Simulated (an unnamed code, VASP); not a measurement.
# HgC2S2N2 in VASP and in the unnamed code

```xyz
7
Lattice="5.4390 -2.0210 0.0000 5.4390 2.0210 0.0000 -0.5922 0.0000 6.4077" Properties=species:S:1:pos:R:3 pbc="T T T"
Hg    0.0000    0.0000    0.0000
C     2.7639    0.0000    1.4305
C     7.5219    0.0000    4.9772
S     1.2438    0.0000    2.0887
S     9.0420    0.0000    4.3190
N     3.8613    0.0000    1.0045
N     6.4246    0.0000    5.4032
```

Alike in both runs: functional PBE; k mesh 7 × 7 × 5; occupations fermi-dirac, width 0.02 eV; no spin polarisation.

The unnamed code relaxed the structure, and its values are those at the end. VASP's run is a single point on that final structure, the one shown.

|  | VASP | unnamed code |
| --- | --- | --- |
| version | VASP 6.6.1 | unnamed code |
| potentials or method | VASP PAW PBE potentials, release 64 (Hg_sv_GW, C, S, N) | plane-wave PAW, scalar-relativistic |
| plane-wave cutoff (eV) | 700 | 420 |
| valence electrons in the cell | 50 | 50 |

|  | VASP | unnamed code | unnamed code less VASP |
| --- | --- | --- | --- |
| gap on the k mesh at the Fermi level (eV) | 2.27 | 2.25 | -0.020 |
| pressure (GPa) | 1.2 | 1.4 | +0.16 |
| rms of the force components (eV/Å) | 0.191 | 0.006 | -0.1849 |

One of these differences is far larger than is usual between the two programs; its cause wasn't traced. The unnamed code's warnings: stress scf threshold loose.

Neither program's run includes spin-orbit coupling. Noted on VASP's run: the standard files for N, O and F lose accuracy on very short bonds.

Time and hardware:

|  | VASP | unnamed code |
| --- | --- | --- |
| wall time | not given | 162 s |
| run on | 1 core | 1 thread |
| processor | Intel Xeon Platinum 8375C (Ice Lake) | AMD EPYC (Zen 3) |
| launch command | `mpirun -np 1 vasp_std > vasp.out` | `dft run input.yaml --threads 1 --pin off --max-ram 3072MiB --backend cpu --events-out ev --progress --plain --runs-dir out` |

Each run was timed once on a shared host, so it is rough. The unnamed code's time covers its whole relaxation, of 6 steps. The unnamed code was a development build. These times show the scale of the cost.
